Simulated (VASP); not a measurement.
# As3Se (P-42_1m) in VASP: single point with PBE

Aim: the single point of As3Se with PBE.

Program: VASP 6.6.1. These are calculated values, not measurements. Logs are shortened: lines on timing, memory, paths and dates and some standing lists are left out, and cuts for length are marked.

### 1 The cell of the first run

Symmetry: P-42_1m, No. 113, tetragonal system. The conventional cell has a = 6.797 Å, b = 6.797 Å, c = 3.995 Å, α = 90.00°, β = 90.00°, γ = 90.00°. Within 3.4 Å of As (site symmetry m) lie 3 As at 2.61 to 3.05 Å and 2 Se at 2.61 Å. Within 3.5 Å of As (site symmetry 2mm) lie 6 As at 2.61 to 3.05 Å and 4 Se at 3.48 Å. Se (site symmetry -4) has 8 As at 2.61 to 3.48 Å within 3.5 Å.

The cell was generated, and may not be a known phase.

### 2 Single point, PBE

INCAR reads:

```
ALGO = Normal ; EDIFF = 1E-6
ENCUT = 500 ; GGA = PE
GGA_COMPAT = F ; ISIF = 2
ISMEAR = 0 ; LASPH = T
LCHARG = F ; LREAL = F
LWAVE = F ; NBANDS = 31
NELM = 120 ; PREC = Accurate
SIGMA = 0.2
```

KPOINTS reads:

```
k-points
0
Gamma
  3 3 4
```

POSCAR reads:

```
As3Se
1.0
    6.7969179551      0.0000000000      0.0000000000
    0.0000000000      6.7969179551      0.0000000000
    0.0000000000      0.0000000000      3.9946877731
As Se
6 2
Direct
    0.7072605506      0.7927394494      0.2358626647
    0.7927394494      0.2927394494      0.7641373353
    0.5000000000      0.0000000000     -0.1848522285
    0.0000000000      0.5000000000      1.1848522285
    0.2927394494      0.2072605506      0.2358626647
    0.2072605506      0.7072605506      0.7641373353
    0.5000000000      0.5000000000      0.0000000000
    0.0000000000      0.0000000000      0.0000000000
```

Potentials or basis: VASP PAW PBE potentials, release 64 (As, Se).

Started as:

```console
cat potpaw_PBE.64/As/POTCAR potpaw_PBE.64/Se/POTCAR > POTCAR
mpirun -np 1 vasp_std > vasp.out
```

OUTCAR:

```text
EDIFF = 1E-6
   ENCUT = 500
   GGA = PE
   ISIF = 2
   ISMEAR = 0
   LASPH = T
   LREAL = F
   NELM = 120
   PREC = Accurate

 ion  position               nearest neighbor table
   1  0.707  0.793  0.236-   3 2.61   7 2.61   8 2.61   4 2.82
   2  0.793  0.293  0.764-   4 2.61   7 2.61   8 2.61   3 2.82
   3  0.500  0.000  0.815-   1 2.61   5 2.61   2 2.82   6 2.82
   4  0.000  0.500  0.185-   2 2.61   6 2.61   5 2.82   1 2.82
   5  0.293  0.207  0.236-   3 2.61   7 2.61   8 2.61   4 2.82
   6  0.207  0.707  0.764-   4 2.61   7 2.61   8 2.61   3 2.82
   7  0.500  0.500  0.000-   1 2.61   2 2.61   5 2.61   6 2.61
   8  0.000  0.000  0.000-   1 2.61   2 2.61   5 2.61   6 2.61

  LATTYP: Found a simple tetragonal cell.
 ALAT       =     6.7969179551
 C/A-ratio  =     0.5877204638

  Lattice vectors:

 A1 = (   6.7969179551,   0.0000000000,   0.0000000000)
 A2 = (   0.0000000000,   6.7969179551,   0.0000000000)
 A3 = (   0.0000000000,   0.0000000000,   3.9946877731)

Analysis of symmetry for initial positions (statically):
=====================================================================
 Subroutine PRICEL returns:
 Original cell was already a primitive cell.

 Routine SETGRP: Setting up the symmetry group for a
 simple tetragonal supercell.

 Subroutine GETGRP returns: Found  8 space group operations
 (whereof  4 operations were pure point group operations)
 out of a pool of 16 trial point group operations.

The static configuration has the point symmetry S_4 .
 The point group associated with its full space group is D_2d.

Analysis of symmetry for dynamics (positions and initial velocities):
=====================================================================
 Subroutine PRICEL returns:
 Original cell was already a primitive cell.

 Routine SETGRP: Setting up the symmetry group for a
 simple tetragonal supercell.

 Subroutine GETGRP returns: Found  8 space group operations
 (whereof  4 operations were pure point group operations)
 out of a pool of 16 trial point group operations.

The dynamic configuration has the point symmetry S_4 .
 The point group associated with its full space group is D_2d.

 Subroutine INISYM returns: Found  8 space group operations
 (whereof  4 operations are pure point group operations),
 and found     1 'primitive' translations

----------------------------------------------------------------------------------------

                                     Primitive cell

  volume of cell :     184.5470

  direct lattice vectors                    reciprocal lattice vectors
     6.796917955  0.000000000  0.000000000     0.147125507  0.000000000  0.000000000
     0.000000000  6.796917955  0.000000000     0.000000000  0.147125507  0.000000000
     0.000000000  0.000000000  3.994687773     0.000000000  0.000000000  0.250332456

  length of vectors
     6.796917955  6.796917955  3.994687773     0.147125507  0.147125507  0.250332456

  position of ions in fractional coordinates (direct lattice)
     0.707260551  0.792739449  0.235862665
     0.792739449  0.292739449  0.764137335
     0.500000000  0.000000000  0.815147772
     0.000000000  0.500000000  0.184852228
     0.292739449  0.207260551  0.235862665
     0.207260551  0.707260551  0.764137335
     0.500000000  0.500000000  0.000000000
     0.000000000  0.000000000  0.000000000

  ion indices of the primitive-cell ions
   primitive index   ion index
                 1           1
                 2           2
                 3           3
                 4           4
                 5           5
                 6           6
                 7           7
                 8           8

----------------------------------------------------------------------------------------

 KPOINTS: k-points

Automatic generation of k-mesh.
 Grid dimensions read from file:
 generate k-points for:    3    3    4

 Generating k-lattice:

  Cartesian coordinates                     Fractional coordinates (reciprocal lattice)
     0.049041836  0.000000000  0.000000000     0.333333333  0.000000000  0.000000000
     0.000000000  0.049041836  0.000000000     0.000000000  0.333333333  0.000000000
     0.000000000  0.000000000  0.062583114     0.000000000  0.000000000  0.250000000

  Length of vectors
     0.049041836  0.049041836  0.062583114

  Shift w.r.t. Gamma in fractional coordinates (k-lattice)
     0.000000000  0.000000000  0.000000000

 Subroutine IBZKPT returns following result:
 ===========================================

 Found      9 irreducible k-points:

 Following reciprocal coordinates:
            Coordinates               Weight
  0.000000  0.000000  0.000000      1.000000
  0.333333  0.000000  0.000000      4.000000
  0.333333  0.333333  0.000000      4.000000
  0.000000  0.000000  0.250000      2.000000
  0.333333  0.000000  0.250000      8.000000
  0.333333  0.333333  0.250000      8.000000
  0.000000  0.000000  0.500000      1.000000
  0.333333  0.000000  0.500000      4.000000
  0.333333  0.333333  0.500000      4.000000
   k-points           NKPTS =      9   k-points in BZ     NKDIM =      9   number of bands    NBANDS=     31
   number of dos      NEDOS =    301   number of ions     NIONS =      8
   total plane-waves  NPLWV =  75000
   dimension x,y,z NGX =    50 NGY =   50 NGZ =   30
   dimension x,y,z NGXF=   100 NGYF=  100 NGZF=   60
   ions per type =               6   2
   NGX,Y,Z   is equivalent  to a cutoff of  12.23, 12.23, 12.49 a.u.
   NGXF,Y,Z  is equivalent  to a cutoff of  24.46, 24.46, 24.97 a.u.
 SYSTEM =  unknown system
   PREC   = accura    normal or accurate (medium, high low for compatibility)
   ISTART =      0    job   : 0-new  1-cont  2-samecut
   ICHARG =      2    charge: 1-file 2-atom 10-const
   ISPIN  =      1    spin polarized calculation?
   LNONCOLLINEAR =      F non collinear calculations
   LSORBIT =      F    spin-orbit coupling
   LASPH  =      T    aspherical Exc in radial PAW
   ENCUT  =  500.0 eV  36.75 Ry    6.06 a.u.  12.39 12.39  7.28*2*pi/ulx,y,z
   NELM   =    120;   NELMIN=  2; NELMDL= -5     # of ELM steps
   EDIFF  = 0.1E-05   stopping-criterion for ELM
   LREAL  =      F    real-space projection
[... 7 lines left out ...]
   TEBEG  =    0.0;   TEEND  =   0.0 temperature during run
   PSTRESS=    0.0 pullay stress
   NELECT =      42.0000    total number of electrons
   NUPDOWN=      -1.0000    fix difference up-down
   EMIN   =  10.00;   EMAX   =-10.00  energy-range for DOS
   EFERMI =   0.00;   METHOD = LEGACY
   ISMEAR =     0;   SIGMA  =   0.20  broadening in eV -4-tet -1-fermi 0-gaus
   EFERMI_NEDOS =   21; number of points for ismear=-14 and -15
   IALGO  =     38    algorithm
   IMIX   =      4    mixing-type and parameters
     AMIX     =   0.40;   BMIX     =  1.00
     AMIX_MAG =   1.60;   BMIX_MAG =  1.00
  volume/ion in A,a.u.               =      23.07       155.67
  Fermi-wavevector in a.u.,A,eV,Ry     =   0.999514  1.888808 13.592609  0.999029
  Thomas-Fermi vector in A             =   2.131809
   LORBIT       =      0    0 simple, 1 ext, 2 COOP (PROOUT), +10 PAW based schemes
   GGA     = PE    functional components
   LHFCALC =     F    Hartree Fock is set to
   AEXX    =    0.0000 exact exchange contribution
   IVDW    =     0    specifies the selected vdW correction
   LEPSILON=     F    determine dielectric tensor
   LRPA    =     F    only Hartree local field effects (RPA)
 non-spin polarized calculation
 Gauss-broadening in eV      SIGMA  =   0.20
  energy-cutoff  :      500.00
  volume of cell :      184.55
 maximum number of plane-waves:      4699
 NGX is ok and might be reduce to    50

 number of electron      42.0000002 magnetization

 Free energy of the ion-electron system (eV)
  ---------------------------------------------------
  ext. energy  EPLUGINS =         0.00000000
  ---------------------------------------------------
  free energy    TOTEN  =       -33.35206622 eV

  energy without entropy =      -33.29473876  energy(sigma->0) =      -33.32340249

 E-fermi :   4.4784     XC(G=0):  -9.6796

 val. band max:        4.4477024468   @ k =   0.3333   0.3333   0.0000
 cond. band min:       4.6246855685   @ k =   0.0000   0.0000   0.0000
 fundamental gap:      0.1769831217
 Fermi energy:         4.4783697219

 k-point     1 :       0.0000    0.0000    0.0000
  band No.  band energies     occupation
      1     -10.6795      2.00000
      2      -9.3192      2.00000
      3      -7.3898      2.00000
      4      -7.0095      2.00000
      5      -7.0095      2.00000
      6      -6.9052      2.00000
[... 23 lines left out ...]
     30       7.6000      0.00000
     31       8.8403      0.00000

 k-point     2 :       0.3333    0.0000    0.0000
  band No.  band energies     occupation
      1     -10.4123      2.00000
      2      -9.7381      2.00000
      3      -7.7596      2.00000
      4      -7.3671      2.00000
      5      -6.6786      2.00000
      6      -6.3014      2.00000
[... 23 lines left out ...]
     30       7.6321      0.00000
     31       8.3184      0.00000

 k-point     3 :       0.3333    0.3333    0.0000
  band No.  band energies     occupation
      1     -10.1831      2.00000
      2      -9.7789      2.00000
      3      -8.3472      2.00000
      4      -8.0143      2.00000
      5      -5.7852      2.00000
      6      -5.7109      2.00000
[... 23 lines left out ...]
     30       8.0946      0.00000
     31       8.1493      0.00000

 k-point     4 :       0.0000    0.0000    0.2500
  band No.  band energies     occupation
      1     -10.4444      2.00000
      2      -9.2040      2.00000
      3      -7.0148      2.00000
      4      -6.7907      2.00000
      5      -6.7907      2.00000
      6      -6.7554      2.00000
[... 23 lines left out ...]
     30       7.9077      0.00000
     31       9.2605      0.00000

 k-point     5 :       0.3333    0.0000    0.2500
  band No.  band energies     occupation
      1     -10.1930      2.00000
      2      -9.5754      2.00000
      3      -7.4412      2.00000
      4      -7.1228      2.00000
      5      -6.5529      2.00000
      6      -6.2035      2.00000
[... 23 lines left out ...]
     30       8.6080      0.00000
     31       8.7797      0.00000

 k-point     6 :       0.3333    0.3333    0.2500
  band No.  band energies     occupation
      1      -9.9856      2.00000
      2      -9.6288      2.00000
      3      -8.0027      2.00000
      4      -7.7254      2.00000
      5      -5.6908      2.00000
      6      -5.6904      2.00000
[... 23 lines left out ...]
     30       8.3543      0.00000
     31       8.6695      0.00000

 k-point     7 :       0.0000    0.0000    0.5000
  band No.  band energies     occupation
      1     -10.1606      2.00000
      2      -9.0807      2.00000
      3      -6.5707      2.00000
      4      -6.5360      2.00000
      5      -6.5360      2.00000
      6      -6.3955      2.00000
[... 23 lines left out ...]
     30       8.3239      0.00000
     31       8.4765      0.00000

 k-point     8 :       0.3333    0.0000    0.5000
  band No.  band energies     occupation
      1      -9.9344      2.00000
      2      -9.3966      2.00000
      3      -6.9498      2.00000
      4      -6.6093      2.00000
      5      -6.4982      2.00000
      6      -6.4950      2.00000
[... 23 lines left out ...]
     30       8.3529      0.00000
     31       9.9107      0.00000

 k-point     9 :       0.3333    0.3333    0.5000
  band No.  band energies     occupation
      1      -9.7596      2.00000
      2      -9.4632      2.00000
      3      -7.5149      2.00000
      4      -7.2987      2.00000
      5      -5.8894      2.00000
      6      -5.6104      2.00000
[... 23 lines left out ...]
     30       7.7436      0.00000
     31       8.7506      0.00000

------------------------ aborting loop because EDIFF is reached ----------------------------------------

  FORCE on cell =-STRESS in cart. coord.  units (eV):
  Direction    XX          YY          ZZ          XY          YZ          ZX
  --------------------------------------------------------------------------------------
  -------------------------------------------------------------------------------------
  Total        0.7189468      0.7189468      0.8363247      0.0000000      0.0000000      0.0000000
  in kB        6.2416652      6.2416652      7.2607021      0.0000000      0.0000000      0.0000000
  external PRESSURE =       6.5813442 kB  Pullay stress =       0.0000000 kB

 VOLUME and BASIS-vectors are now :
 -----------------------------------------------------------------------------
  energy-cutoff  :      500.00
  volume of cell :      184.55
      direct lattice vectors                 reciprocal lattice vectors
     6.796917955  0.000000000  0.000000000     0.147125507  0.000000000  0.000000000
     0.000000000  6.796917955  0.000000000     0.000000000  0.147125507  0.000000000
     0.000000000  0.000000000  3.994687773     0.000000000  0.000000000  0.250332456

 POSITION                                       TOTAL-FORCE (eV/Angst)
 -----------------------------------------------------------------------------------
      4.80719      5.38818      0.94220         0.020598     -0.020598      0.088288
      5.38818      1.98973      3.05249        -0.020598     -0.020598     -0.088288
      3.39846      0.00000      3.25626         0.000000     -0.000000     -0.065879
      0.00000      3.39846      0.73843         0.000000     -0.000000      0.065879
      1.98973      1.40873      0.94220        -0.020598      0.020598      0.088288
      1.40873      4.80719      3.05249         0.020598      0.020598     -0.088288
      3.39846      3.39846      0.00000         0.000000     -0.000000      0.000000
      0.00000      0.00000      0.00000         0.000000     -0.000000      0.000000
 -----------------------------------------------------------------------------------
    total drift:                               -0.000000     -0.000000     -0.000000

  FREE ENERGIE OF THE ION-ELECTRON SYSTEM (eV)
  ---------------------------------------------------
  free  energy   TOTEN  =       -33.3520662174 eV

  energy  without entropy=      -33.2947387613  energy(sigma->0) =      -33.32340249
```

Wall time 43 s (1 thread of Intel Xeon 8481C, shared host); peak memory 0.27 GiB.

Results:

```
Free energy            : -33.3521 eV
Pressure               : 0.7 GPa
Largest force          : 0.093 eV/Å
Band gap on the k mesh : zero (bands 21 and 22 overlap by 0.46 eV)
```

Forces on the atoms (eV/Å):
```
As   0.021 -0.021  0.088
As  -0.021 -0.021 -0.088
As   0.000  0.000 -0.066
As   0.000  0.000  0.066
As  -0.021  0.021  0.088
As   0.021  0.021 -0.088
Se   0.000  0.000  0.000
Se   0.000  0.000  0.000
```

Levels at points of the mesh, in eV from the Fermi level:
```csv
k point,band 17,band 18,band 19,band 20,band 21,band 22,band 23,band 24,band 25,band 26
"(0.00, 0.00, 0.00)",-1.79,-1.39,-0.61,-0.19,0.15,0.15,0.16,1.18,1.18,1.63
"(0.00, 0.00, 0.50)",-2.69,-2.69,-0.42,-0.42,-0.08,0.62,1.39,1.93,1.93,2.12
```

Caveat: the k points lie up to 0.39 Å⁻¹ apart.

The gap in the log of VASP goes by the Fermi energy; the results here count the filled bands.